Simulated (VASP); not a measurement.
# GeBr2 (P-3m1) in VASP: a series of runs

GeBr2 is run at these levels: LDA; tasks: single point.

All numbers are computed with VASP 6.6.1; they aren't measurements. Logs are shortened: lines on timing, memory, paths and dates and some standing lists are left out, and cuts for length are marked.

### 1 The cell of the first run

The structure is trigonal, space group P-3m1 (No. 164). The conventional cell has a = 3.899 Å, b = 3.899 Å, c = 6.074 Å, α = 90.00°, β = 90.00°, γ = 120.00°. Within 3.6 Å of Ge (site symmetry -3m) lie 6 Br at 2.76 Å. Br (site symmetry 3m) has 3 Ge at 2.76 Å and 3 Br at 3.67 Å within 3.7 Å.

### 2 Single point, LDA

Contents of INCAR:

```
  PREC = Accurate
  ENCUT = 500
  EDIFF = 1E-6
  ISMEAR = -1
  SIGMA = 0.02
  LREAL = False
  LASPH = True
  NELM = 120
  ALGO = Normal
  ISIF = 2
  LWAVE = False
  LCHARG = True
  GGA = CA
  LELF = True
  LVHAR = True
  NBANDS = 21
  GGA_COMPAT = False
```

Contents of KPOINTS:

```
Automatic mesh
0
Gamma
  5 5 3
```

Contents of POSCAR:

```
GeBr2
1.0
    3.8994510456      0.0000000000      0.0000000000
   -1.9497255228      3.3770236663      0.0000000000
    0.0000000000      0.0000000000      6.0736357305
Ge Br
1 2
Direct
    0.0000000000      0.0000000000      0.0000000000
    0.3333333333      0.6666666667      0.2617156066
    0.6666666667      0.3333333333      0.7382843934
```

Potentials or basis: VASP PAW LDA potentials, release 64 (Ge_d, Br).

Started as:

```bash
> cat potpaw_LDA.64/Ge_d/POTCAR potpaw_LDA.64/Br/POTCAR > POTCAR
> mpirun -np 1 vasp_std > vasp.out
```

OUTCAR:

```text
PREC = Accurate
   ENCUT = 500
   EDIFF = 1E-6
   ISMEAR = -1
   LREAL = False
   LASPH = True
   NELM = 120
   ISIF = 2
   GGA = CA

 ion  position               nearest neighbor table
   1  0.000  0.000  0.000-   2 2.76   3 2.76   2 2.76   3 2.76   3 2.76   2 2.76
   2  0.333  0.667  0.262-   1 2.76   1 2.76   1 2.76
   3  0.667  0.333  0.738-   1 2.76   1 2.76   1 2.76

  LATTYP: Found a hexagonal cell.
 ALAT       =     3.8994510456
 C/A-ratio  =     1.5575617336

  Lattice vectors:

 A1 = (   3.8994510456,   0.0000000000,   0.0000000000)
 A2 = (  -1.9497255228,   3.3770236663,   0.0000000000)
 A3 = (   0.0000000000,   0.0000000000,   6.0736357305)

Analysis of symmetry for initial positions (statically):
=====================================================================
 Subroutine PRICEL returns:
 Original cell was already a primitive cell.

 Routine SETGRP: Setting up the symmetry group for a
 hexagonal supercell.

 Subroutine GETGRP returns: Found 12 space group operations
 (whereof 12 operations were pure point group operations)
 out of a pool of 24 trial point group operations.

The static configuration has the point symmetry D_3d.

Analysis of symmetry for dynamics (positions and initial velocities):
=====================================================================
 Subroutine PRICEL returns:
 Original cell was already a primitive cell.

 Routine SETGRP: Setting up the symmetry group for a
 hexagonal supercell.

 Subroutine GETGRP returns: Found 12 space group operations
 (whereof 12 operations were pure point group operations)
 out of a pool of 24 trial point group operations.

The dynamic configuration has the point symmetry D_3d.

 Subroutine INISYM returns: Found 12 space group operations
 (whereof 12 operations are pure point group operations),
 and found     1 'primitive' translations

----------------------------------------------------------------------------------------

                                     Primitive cell

  volume of cell :      79.9809

  direct lattice vectors                    reciprocal lattice vectors
     3.899451046  0.000000000  0.000000000     0.256446353  0.148059371  0.000000000
    -1.949725523  3.377023666  0.000000000     0.000000000  0.296118742  0.000000000
     0.000000000  0.000000000  6.073635731     0.000000000  0.000000000  0.164646028

  length of vectors
     3.899451046  3.899451046  6.073635731     0.296118742  0.296118742  0.164646028

  position of ions in fractional coordinates (direct lattice)
     0.000000000  0.000000000  0.000000000
     0.333333333  0.666666667  0.261715607
     0.666666667  0.333333333  0.738284393

  ion indices of the primitive-cell ions
   primitive index   ion index
                 1           1
                 2           2
                 3           3

----------------------------------------------------------------------------------------

 KPOINTS: Automatic mesh

Automatic generation of k-mesh.
 Grid dimensions read from file:
 generate k-points for:    5    5    3

 Generating k-lattice:

  Cartesian coordinates                     Fractional coordinates (reciprocal lattice)
     0.051289271  0.029611874  0.000000000     0.200000000  0.000000000  0.000000000
     0.000000000  0.059223748  0.000000000     0.000000000  0.200000000  0.000000000
     0.000000000  0.000000000  0.054882009     0.000000000  0.000000000  0.333333333

  Length of vectors
     0.059223748  0.059223748  0.054882009

  Shift w.r.t. Gamma in fractional coordinates (k-lattice)
     0.000000000  0.000000000  0.000000000

 Subroutine IBZKPT returns following result:
 ===========================================

 Found     12 irreducible k-points:

 Following reciprocal coordinates:
            Coordinates               Weight
  0.000000  0.000000  0.000000      1.000000
  0.200000  0.000000  0.000000      6.000000
  0.400000  0.000000  0.000000      6.000000
  0.200000  0.200000  0.000000      6.000000
  0.400000  0.200000  0.000000      6.000000
  0.000000  0.000000  0.333333      2.000000
  0.200000  0.000000  0.333333      6.000000
  0.000000  0.200000  0.333333      6.000000
  0.400000  0.000000  0.333333      6.000000
  0.000000  0.400000  0.333333      6.000000
  0.200000  0.200000  0.333333     12.000000
  0.400000  0.200000  0.333333     12.000000
   k-points           NKPTS =     12   k-points in BZ     NKDIM =     12   number of bands    NBANDS=     21
   number of dos      NEDOS =    301   number of ions     NIONS =      3
   total plane-waves  NPLWV =  37632
   dimension x,y,z NGX =    28 NGY =   28 NGZ =   48
   dimension x,y,z NGXF=    56 NGYF=   56 NGZF=   96
   ions per type =               1   2
   NGX,Y,Z   is equivalent  to a cutoff of  11.94, 11.94, 13.14 a.u.
   NGXF,Y,Z  is equivalent  to a cutoff of  23.87, 23.87, 26.28 a.u.
 SYSTEM =  unknown system
   PREC   = accura    normal or accurate (medium, high low for compatibility)
   ISTART =      0    job   : 0-new  1-cont  2-samecut
   ICHARG =      2    charge: 1-file 2-atom 10-const
   ISPIN  =      1    spin polarized calculation?
   LNONCOLLINEAR =      F non collinear calculations
   LSORBIT =      F    spin-orbit coupling
   LASPH  =      T    aspherical Exc in radial PAW
   ENCUT  =  500.0 eV  36.75 Ry    6.06 a.u.   7.11  7.11 11.07*2*pi/ulx,y,z
   NELM   =    120;   NELMIN=  2; NELMDL= -5     # of ELM steps
   EDIFF  = 0.1E-05   stopping-criterion for ELM
   LREAL  =      F    real-space projection
   EDIFFG = 0.1E-04   stopping-criterion for IOM
   NSW    =      0    number of steps for IOM
   IBRION =     -1    ionic relax: 0-MD 1-quasi-New 2-CG
   NFREE  =      0    steps in history (QN), initial steepest desc. (CG)
   ISIF   =      2    stress and relaxation
   ISYM   =      2    0-nonsym 1-usesym 2-fastsym
   POTIM  = 0.5000    time-step for ionic-motion
   TEBEG  =    0.0;   TEEND  =   0.0 temperature during run
   PSTRESS=    0.0 pullay stress
   NELECT =      28.0000    total number of electrons
   NUPDOWN=      -1.0000    fix difference up-down
   EMIN   =  10.00;   EMAX   =-10.00  energy-range for DOS
   EFERMI =   0.00;   METHOD = LEGACY
   ISMEAR =    -1;   SIGMA  =   0.02  broadening in eV -4-tet -1-fermi 0-gaus
   EFERMI_NEDOS =   21; number of points for ismear=-14 and -15
   IALGO  =     38    algorithm
   IMIX   =      4    mixing-type and parameters
     AMIX     =   0.40;   BMIX     =  1.00
     AMIX_MAG =   1.60;   BMIX_MAG =  1.00
  volume/ion in A,a.u.               =      26.66       179.91
  Fermi-wavevector in a.u.,A,eV,Ry     =   1.153804  2.180374 18.112944  1.331264
  Thomas-Fermi vector in A             =   2.290445
   LORBIT       =      0    0 simple, 1 ext, 2 COOP (PROOUT), +10 PAW based schemes
   GGA     = CA    functional components
   LHFCALC =     F    Hartree Fock is set to
   AEXX    =    0.0000 exact exchange contribution
   IVDW    =     0    specifies the selected vdW correction
   LEPSILON=     F    determine dielectric tensor
   LRPA    =     F    only Hartree local field effects (RPA)
 non-spin polarized calculation
  energy-cutoff  :      500.00
  volume of cell :       79.98
 maximum number of plane-waves:      2047
   NGX = 15   NGY = 15   NGZ = 23

 number of electron      27.9999993 magnetization

 Free energy of the ion-electron system (eV)
  ---------------------------------------------------
  ext. energy  EPLUGINS =         0.00000000
  ---------------------------------------------------
  free energy    TOTEN  =       -11.07017063 eV

  energy without entropy =      -11.07017063  energy(sigma->0) =      -11.07017063

 E-fermi :   2.6213     XC(G=0):  -9.4402

 val. band max:        2.1038233812   @ k =   0.2000   0.0000   0.3333
 cond. band min:       4.1260835761   @ k =   0.0000   0.0000   0.3333
 fundamental gap:      2.0222601948
 Fermi energy:         2.6213227997

 k-point     1 :       0.0000    0.0000    0.0000
  band No.  band energies     occupation
      1     -22.0901      2.00000
      2     -22.0901      2.00000
      3     -22.0849      2.00000
      4     -22.0819      2.00000
      5     -22.0819      2.00000
      6     -13.1690      2.00000
[... 13 lines left out ...]
     20      11.1040      0.00000
     21      11.1049      0.00000

 k-point     2 :       0.2000    0.0000    0.0000
  band No.  band energies     occupation
      1     -22.0927      2.00000
      2     -22.0891      2.00000
      3     -22.0839      2.00000
      4     -22.0822      2.00000
      5     -22.0809      2.00000
      6     -12.9461      2.00000
[... 13 lines left out ...]
     20      10.8344      0.00000
     21      11.5907      0.00000

 k-point     3 :       0.4000    0.0000    0.0000
  band No.  band energies     occupation
      1     -22.0971      2.00000
      2     -22.0884      2.00000
      3     -22.0845      2.00000
      4     -22.0801      2.00000
      5     -22.0781      2.00000
      6     -12.4726      2.00000
[... 13 lines left out ...]
     20      12.0497      0.00000
     21      13.4973      0.00000

 k-point     4 :       0.2000    0.2000    0.0000
  band No.  band energies     occupation
      1     -22.0949      2.00000
      2     -22.0896      2.00000
      3     -22.0826      2.00000
      4     -22.0825      2.00000
      5     -22.0788      2.00000
      6     -12.5905      2.00000
[... 13 lines left out ...]
     20      11.2670      0.00000
     21      12.9057      0.00000

 k-point     5 :       0.4000    0.2000    0.0000
  band No.  band energies     occupation
      1     -22.0958      2.00000
      2     -22.0905      2.00000
      3     -22.0829      2.00000
      4     -22.0800      2.00000
      5     -22.0788      2.00000
      6     -12.2643      2.00000
[... 13 lines left out ...]
     20      11.2491      0.00000
     21      13.0631      0.00000

 k-point     6 :       0.0000    0.0000    0.3333
  band No.  band energies     occupation
      1     -22.0902      2.00000
      2     -22.0902      2.00000
      3     -22.0850      2.00000
      4     -22.0820      2.00000
      5     -22.0820      2.00000
      6     -13.0144      2.00000
[... 13 lines left out ...]
     20      10.5854      0.00000
     21      10.7183      0.00000

 k-point     7 :       0.2000    0.0000    0.3333
  band No.  band energies     occupation
      1     -22.0927      2.00000
      2     -22.0891      2.00000
      3     -22.0840      2.00000
      4     -22.0822      2.00000
      5     -22.0809      2.00000
      6     -12.8063      2.00000
[... 13 lines left out ...]
     20      10.9891      0.00000
     21      11.7512      0.00000

 k-point     8 :       0.0000    0.2000    0.3333
  band No.  band energies     occupation
      1     -22.0927      2.00000
      2     -22.0891      2.00000
      3     -22.0840      2.00000
      4     -22.0822      2.00000
      5     -22.0809      2.00000
      6     -12.8087      2.00000
[... 13 lines left out ...]
     20      10.2870      0.00000
     21      11.2186      0.00000

 k-point     9 :       0.4000    0.0000    0.3333
  band No.  band energies     occupation
      1     -22.0972      2.00000
      2     -22.0884      2.00000
      3     -22.0845      2.00000
      4     -22.0801      2.00000
      5     -22.0781      2.00000
      6     -12.3836      2.00000
[... 13 lines left out ...]
     20      11.9815      0.00000
     21      12.3261      0.00000

 k-point    10 :       0.0000    0.4000    0.3333
  band No.  band energies     occupation
      1     -22.0972      2.00000
      2     -22.0884      2.00000
      3     -22.0845      2.00000
      4     -22.0801      2.00000
      5     -22.0781      2.00000
      6     -12.3969      2.00000
[... 13 lines left out ...]
     20      11.4977      0.00000
     21      11.8585      0.00000

 k-point    11 :       0.2000    0.2000    0.3333
  band No.  band energies     occupation
      1     -22.0949      2.00000
      2     -22.0897      2.00000
      3     -22.0826      2.00000
      4     -22.0825      2.00000
      5     -22.0788      2.00000
      6     -12.4896      2.00000
[... 13 lines left out ...]
     20      10.9661      0.00000
     21      11.2665      0.00000

 k-point    12 :       0.4000    0.2000    0.3333
  band No.  band energies     occupation
      1     -22.0958      2.00000
      2     -22.0906      2.00000
      3     -22.0829      2.00000
      4     -22.0800      2.00000
      5     -22.0788      2.00000
      6     -12.2245      2.00000
[... 13 lines left out ...]
     20      11.5396      0.00000
     21      12.3563      0.00000

------------------------ aborting loop because EDIFF is reached ----------------------------------------

  FORCE on cell =-STRESS in cart. coord.  units (eV):
  Direction    XX          YY          ZZ          XY          YZ          ZX
  --------------------------------------------------------------------------------------
  -------------------------------------------------------------------------------------
  Total        0.4142737      0.4142737      0.3845244      0.0000000     -0.0000000      0.0000000
  in kB        8.2987305      8.2987305      7.7027923      0.0000000     -0.0000000      0.0000000
  external PRESSURE =       8.1000844 kB  Pullay stress =       0.0000000 kB

 VOLUME and BASIS-vectors are now :
 -----------------------------------------------------------------------------
  energy-cutoff  :      500.00
  volume of cell :       79.98
      direct lattice vectors                 reciprocal lattice vectors
     3.899451046  0.000000000  0.000000000     0.256446353  0.148059371  0.000000000
    -1.949725523  3.377023666  0.000000000     0.000000000  0.296118742  0.000000000
     0.000000000  0.000000000  6.073635731     0.000000000  0.000000000  0.164646028

 POSITION                                       TOTAL-FORCE (eV/Angst)
 -----------------------------------------------------------------------------------
      0.00000      0.00000      0.00000         0.000000      0.000000      0.000000
     -0.00000      2.25135      1.58957         0.000000     -0.000000      0.105759
      1.94973      1.12567      4.48407        -0.000000      0.000000     -0.105759
 -----------------------------------------------------------------------------------
    total drift:                               -0.000000      0.000000      0.000000

  FREE ENERGIE OF THE ION-ELECTRON SYSTEM (eV)
  ---------------------------------------------------
  free  energy   TOTEN  =       -11.0701706329 eV

  energy  without entropy=      -11.0701706329  energy(sigma->0) =      -11.07017063
```

It took 16 s on 1 thread of Intel Xeon 8259CL, shared host; peak memory 0.16 GiB.

Results:

```
Free energy            : -11.0702 eV
Pressure               : 0.8 GPa
Largest force          : 0.106 eV/Å
Band gap on the k mesh : 2.02 eV (least direct gap 2.14 eV)
```

Forces on the atoms (eV/Å):
```
Ge   0.000  0.000  0.000
Br   0.000  0.000  0.106
Br   0.000  0.000 -0.106
```

### 3 Single point, LDA

This run uses another cell than the first one, of 27.07 Å³/atom.

Contents of INCAR:

```
PREC     = Accurate       # precision mode
ENCUT    = 500            # plane-wave cutoff, eV
EDIFF    = 1E-6           # SCF threshold, eV
ISMEAR   = -1             # smearing method
SIGMA    = 0.02           # smearing width, eV
LREAL    = F              # projectors in reciprocal space
LASPH    = T              # aspherical terms in the spheres
NELM     = 120            # most SCF steps
ALGO     = Normal         # electronic algorithm
ISIF     = 2              # what is computed and relaxed
LWAVE    = F              # write WAVECAR
LCHARG   = F              # write CHGCAR
NBANDS   = 21             # bands
GGA_COMPAT= F
```

KPOINTS is that of step 2.

Contents of POSCAR:

```
GeBr2
1.0
    3.9191455769      0.0000000000      0.0000000000
   -1.9595727884      3.3940796307      0.0000000000
    0.0000000000      0.0000000000      6.1043111787
Ge Br
1 2
Direct
    0.0000000000      0.0000000000      0.0000000000
    0.3333333333      0.6666666667      0.2617156066
    0.6666666667      0.3333333333      0.7382843934
```

Potentials or basis: VASP PAW LDA potentials, release 64 (Ge_d, Br).

Started as:

```bash
> cat potpaw_LDA.64/Ge_d/POTCAR potpaw_LDA.64/Br/POTCAR > POTCAR
> mpirun -np 1 vasp_std > vasp.out
```

OUTCAR:

```text
PREC = Accurate
   ENCUT = 500
   EDIFF = 1E-6
   ISMEAR = -1
   LREAL = F
   LASPH = T
   NELM = 120
   ISIF = 2

 ion  position               nearest neighbor table
   1  0.000  0.000  0.000-   2 2.77   3 2.77   2 2.77   3 2.77   3 2.77   2 2.77
   2  0.333  0.667  0.262-   1 2.77   1 2.77   1 2.77
   3  0.667  0.333  0.738-   1 2.77   1 2.77   1 2.77

  LATTYP: Found a hexagonal cell.
 ALAT       =     3.9191455769
 C/A-ratio  =     1.5575617335

[... 465 lines left out ...]

  FORCE on cell =-STRESS in cart. coord.  units (eV):
  Direction    XX          YY          ZZ          XY          YZ          ZX
  --------------------------------------------------------------------------------------
  -------------------------------------------------------------------------------------
  Total        0.0629171      0.0629171      0.0380304      0.0000000      0.0000000      0.0000000
  in kB        1.2414508      1.2414508      0.7503983      0.0000000      0.0000000      0.0000000
  external PRESSURE =       1.0777667 kB  Pullay stress =       0.0000000 kB

 VOLUME and BASIS-vectors are now :
 -----------------------------------------------------------------------------
  energy-cutoff  :      500.00
  volume of cell :       81.20
      direct lattice vectors                 reciprocal lattice vectors
     3.919145577  0.000000000  0.000000000     0.255157656  0.147315342  0.000000000
    -1.959572788  3.394079631  0.000000000     0.000000000  0.294630683  0.000000000
     0.000000000  0.000000000  6.104311179     0.000000000  0.000000000  0.163818647

 POSITION                                       TOTAL-FORCE (eV/Angst)
 -----------------------------------------------------------------------------------
      0.00000      0.00000      0.00000        -0.000000      0.000000      0.000000
     -0.00000      2.26272      1.59759         0.000000     -0.000000      0.019921
      1.95957      1.13136      4.50672        -0.000000      0.000000     -0.019921
 -----------------------------------------------------------------------------------
    total drift:                               -0.000000     -0.000000     -0.000000

  FREE ENERGIE OF THE ION-ELECTRON SYSTEM (eV)
  ---------------------------------------------------
  free  energy   TOTEN  =       -11.0739045288 eV

  energy  without entropy=      -11.0739045288  energy(sigma->0) =      -11.07390453
```

OSZICAR:

```text
N       E                     dE             d eps       ncg     rms          rms(c)
DAV:   1     0.230971607547E+03    0.23097E+03   -0.12902E+04   613   0.213E+03
DAV:   2     0.201289178843E+02   -0.21084E+03   -0.20012E+03   564   0.600E+02
DAV:   3    -0.100212061007E+02   -0.30150E+02   -0.29844E+02   622   0.127E+02
DAV:   4    -0.112039168106E+02   -0.11827E+01   -0.11816E+01   574   0.288E+01
DAV:   5    -0.112272523207E+02   -0.23336E-01   -0.23334E-01   633   0.434E+00    0.551E+00
DAV:   6    -0.110800134306E+02    0.14724E+00   -0.39656E-01   671   0.380E+00    0.340E+00
DAV:   7    -0.110750786464E+02    0.49348E-02   -0.92601E-02   632   0.144E+00    0.102E+00
DAV:   8    -0.110739335904E+02    0.11451E-02   -0.12408E-02   690   0.958E-01    0.105E-01
DAV:   9    -0.110738927327E+02    0.40858E-04   -0.10742E-03   594   0.270E-01    0.520E-02
DAV:  10    -0.110739035686E+02   -0.10836E-04   -0.79861E-05   604   0.517E-02    0.221E-02
DAV:  11    -0.110739045288E+02   -0.96014E-06   -0.53651E-06   587   0.159E-02
   1 F= -.11073905E+02 E0= -.11073905E+02  d E =-.341413E-12
```

stdout:

```text
POSCAR found type information on POSCAR GeBr
 POSCAR found :  2 types and       3 ions
 scaLAPACK will be used
 LDA part: xc-table for (Slater(with rela. corr.)+CA(PZ))
 , standard interpolation
 POSCAR, INCAR and KPOINTS ok, starting setup
 FFT: planning ... GRIDC
 FFT: planning ... GRID_SOFT
 FFT: planning ... GRID
 WAVECAR not read
 entering main loop
```

It took 13 s on 1 thread of Intel Xeon 8259CL, shared host; peak memory 0.17 GiB.

What came out:

```
Free energy            : -11.0739 eV
Pressure               : 0.1 GPa
Largest force          : 0.020 eV/Å
Band gap on the k mesh : 2.04 eV (least direct gap 2.16 eV)
```

Forces on the atoms (eV/Å):
```
Ge   0.000  0.000  0.000
Br   0.000  0.000  0.020
Br   0.000  0.000 -0.020
```
